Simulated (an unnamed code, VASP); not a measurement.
One calculation of LaScF2, two programs

The input INCAR:

```
  PREC = Accurate
  ENCUT = 600
  EDIFF = 1E-7
  ISMEAR = 0
  SIGMA = 0.1
  LREAL = F
  LASPH = T
  NELM = 200
  ALGO = Normal
  ISIF = 3
  LWAVE = F
  LCHARG = F
  GGA = PE
  IBRION = 2
  NSW = 90
  EDIFFG = -0.04
  GGA_COMPAT = F
  NELMIN = 4
  LMAXMIX = 6
```

File KPOINTS:

```
regular mesh
0
Gamma
  4 4 4
```

The input POSCAR:

```
LaScF2
1.0
    3.8071863300      0.0000000000      0.0000000000
    0.0000000000      3.8071863300      0.0000000000
    0.0000000000      0.0000000000      5.2181522300
La Sc F
1 1 2
Direct
    0.0000000000      0.0000000000      0.5000000000
    0.5000000000      0.5000000000      0.5000000000
    0.5000000000      0.5000000000      0.1548083100
    0.5000000000      0.5000000000      0.8451916900
```

Input for the unnamed code:

```yaml
crystal:
  lattice:
    - [3.80718633, 0.0, 0.0]
    - [0.0, 3.80718633, 0.0]
    - [0.0, 0.0, 5.21815223]
  atoms:
    - { symbol: La, position: [0.0, 0.0, 0.5] }
    - { symbol: Sc, position: [0.5, 0.5, 0.5] }
    - { symbol: F, position: [0.5, 0.5, 0.15480831] }
    - { symbol: F, position: [0.5, 0.5, 0.84519169] }
basis:
  ecutwfc: 420
kpoints:
  mp_grid: { grid: [4, 4, 4] }
hamiltonian:
  xc: pbe
scf:
  occupations: { method: gaussian, width: 0.1 }
  lower_state_search: "off"
output:
  forces: true
  stress: true
  eigenvalues: true
relax:
  adjacent_minimum: "off"
  f_tol: 0.04
  max_steps: 70
  cell: { stress_tol: 0.4 }
```

Alike in both runs: task relaxation of cell and atoms; functional PBE; k mesh 4 × 4 × 4; occupations gaussian, width 0.1 eV; no spin polarisation.

|  | VASP | unnamed code |
| --- | --- | --- |
| version | VASP 6.6.1 | unnamed code |
| potentials or method | VASP PAW PBE potentials, release 64 (La, Sc_sv, F) | scalar-relativistic, plane waves, PAW |
| plane-wave cutoff (eV) | 600 | 420 |
| valence electrons in the cell | 36 | 36 |

|  | VASP | unnamed code | unnamed code less VASP |
| --- | --- | --- | --- |
| gap on the k mesh at the Fermi level, each at its own relaxed structure (eV) | none | none | - |
| relaxed volume (Å³/atom) | 32.25 | 37.86 | +5.617 |
| relaxed length of the cell vector where the two differ most in proportion (Å) | 6.489 | 7.170 | +0.6812 |

A gap of «none» marks a metal or a gap that the smearing closes. One of these differences is far larger than is usual between the two programs; its cause wasn't traced.

The k mesh is coarse, so the values compare programs but aren't converged. Spin-orbit coupling is off throughout. Noted on VASP's run: the volume moved by over 15 %.

Time and hardware:

|  | unnamed code | VASP |
| --- | --- | --- |
| wall time | 156 s | not given |
| run on | 1 thread | 1 core |
| processor | Intel Xeon at 2.5 GHz (Skylake/Cascade Lake) | Intel Xeon 8259CL |
| launch command | `dft run input.yaml --threads 1 --pin off --max-ram 2560MiB --backend cpu --events-out ev --progress --plain --runs-dir out` | `mpirun -np 1 vasp_std > vasp.out` |

Each run was timed once on a shared host, so it is rough. The unnamed code's time covers its whole relaxation, of 18 steps. The unnamed code was a development build.
